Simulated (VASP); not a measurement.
A run of VASP 6.6.1:

The input INCAR:

```
PREC = Accurate
ENCUT = 500
EDIFF = 1E-7
ISMEAR = -1
SIGMA = 0.15
LREAL = F
LASPH = T
NELM = 120
ALGO = Normal
ISIF = 3
LWAVE = F
LCHARG = F
GGA = PS
IBRION = 2
NSW = 80
EDIFFG = -0.001
GGA_COMPAT = F
NELMIN = 4
```

Contents of KPOINTS:

```
Automatic mesh
0
Gamma
  16 16 16
```

File POSCAR:

```
Pd
1.0
    0.0000000000      1.9380021383      1.9380021383
    1.9380021383      0.0000000000      1.9380021383
    1.9380021383      1.9380021383      0.0000000000
Pd
1
Direct
    0.0000000000      0.0000000000      0.0000000000
```

Potentials or basis: VASP PAW PBE potentials, release 64 (Pd).

Launch:

```bash
$ cat potpaw_PBE.64/Pd/POTCAR > POTCAR
$ mpirun -np 1 vasp_std > vasp.out
```

Hardware: 1 thread of Intel Xeon 8481C, with other jobs on the host.

Problem. How long does it take, and how much memory?

Solution. It took 40 s on 1 thread of Intel Xeon 8481C, on a shared host, peak memory 0.14 GiB. Counts: scf iterations 23, k points 145, ion steps 3.
